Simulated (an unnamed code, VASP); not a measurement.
C: VASP beside the unnamed code

POSCAR

```
C
1.0
    3.3438265309      0.0000000000      0.0000000000
   -1.6719132655      2.8958387216      0.0000000000
    0.0000000000      0.0000000000      2.0497656634
C
3
Direct
    0.0000000000      0.0000000000      0.0000000000
    0.3333333333      0.6666666667      0.5000000000
    0.6666666667      0.3333333333      0.5000000000
```

Contents of INCAR.step1:

```
PREC = Accurate
ENCUT = 600
ISMEAR = -1
SIGMA = 0.1
LREAL = False
LASPH = True
NELM = 100
GGA = PE
ALGO = Normal
EDIFF = 1E-4
LWAVE = True
LCHARG = False
```

The input INCAR.step2:

```
PREC = Accurate
ENCUT = 600
EDIFF = 1E-6
ISMEAR = -1
SIGMA = 0.1
LREAL = False
LASPH = True
NELM = 100
ALGO = Normal
ISIF = 3
LWAVE = False
LCHARG = False
METAGGA = R2SCAN
LMIXTAU = True
IBRION = 2
NSW = 80
EDIFFG = -0.01
ISTART = 1
```

KPOINTS

```
Automatic mesh
0
Gamma
  11 11 15
```

Input for the unnamed code:

```yaml
crystal:
  lattice:
    - [3.3438265309, 0.0, 0.0]
    - [-1.6719132655, 2.8958387216, 0.0]
    - [0.0, 0.0, 2.0497656634]
  atoms:
    - { symbol: C, position: [0.0, 0.0, 0.0] }
    - { symbol: C, position: [0.3333333333, 0.6666666667, 0.5] }
    - { symbol: C, position: [0.6666666667, 0.3333333333, 0.5] }
hamiltonian:
  xc: r2scan
  pseudopotentials:
    kind: paw
    paw:
      C: "pseudopotentials/C.paw"
basis:
  ecutwfc: 500
  fft_grid_basis: typed
kpoints:
  mp_grid: { grid: [11, 11, 15], shift: [0, 0, 0] }
magnetization:
  spin_polarized: false
scf:
  occupations: { method: fermi_dirac, width: 0.1 }
relax:
  max_steps: 60
  f_tol: 0.01
  cell: {}
```

Alike in both runs: task relaxation of cell and atoms; functional r2SCAN; k mesh 11 × 11 × 15; occupations fermi-dirac, width 0.1 eV; no spin polarisation.

|  | VASP | unnamed code |
| --- | --- | --- |
| version | VASP 6.6.1 | unnamed code |
| potentials or method | VASP PAW PBE potentials, release 64 (C), cutoff 600 eV | plane waves (500 eV) with PAW, scalar-relativistic |
| valence electrons in the cell | 12 | 12 |

```csv
,VASP,unnamed code,unnamed code less VASP
relaxed volume (Å³/atom),9.12,13.03,+3.914
relaxed length of the cell vector where the two differ most in proportion (Å),4.979,5.948,+0.9691
```

VASP's potentials were made for PBE, not for r2SCAN. One of these differences is far larger than is usual between the two programs; its cause wasn't traced.

Noted on VASP's run: the volume moved by over 15 %.

Run times:

|  | VASP | unnamed code |
| --- | --- | --- |
| wall time | not given | 214 s |
| run on | 1 core | 1 thread |
| processor | AMD EPYC 7R13 (Zen 3) | Intel Xeon Platinum 8259CL (Skylake/Cascade Lake) |
| launch command | `mpirun -np 1 vasp_std > vasp.out` | `dft run input.yaml --threads 1 --pin off --max-ram 3584MiB --backend cpu --events-out ev --progress --plain --runs-dir out` |

Each time is that of a single run on a shared host, so it is rough. The unnamed code's time covers its whole relaxation, of 30 steps. The unnamed code was a development build.
